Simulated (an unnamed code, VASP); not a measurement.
## Two plane-wave programs on Re

```
CELL_PARAMETERS angstrom
2.73703 0.00000 0.00000
-1.36851 2.37034 0.00000
0.00000 0.00000 4.41735
ATOMIC_POSITIONS crystal
Re 0.33333 0.66667 0.75000
Re 0.66667 0.33333 0.25000
```

Alike in both runs: task single point; functional LDA; k mesh 18 × 18 × 10; occupations gaussian, width 0.05 eV; no spin polarisation.

```csv
,VASP,unnamed code
version,VASP 6.6.1,unnamed code
potentials or method,"VASP PAW LDA potentials, release 64 (Re_sv_GW)","scalar-relativistic, plane waves, PAW"
plane-wave cutoff (eV),560,420
valence electrons in the cell,30,30
```

VASP gave:

| Property | Result |
| --- | --- |
| pressure (GPa) | 0.0 |
| traceless stress, the component that is largest in VASP (GPa) | -0.08 |

Task: Estimate the unnamed code's values.

Result: Pressure (GPa): 0.0; traceless stress, the component that is largest in VASP (GPa): -0.01.

LDA's correlation is that of Perdew and Zunger in VASP and of Perdew and Wang (1992) in the unnamed code.

Spin-orbit coupling is off throughout.
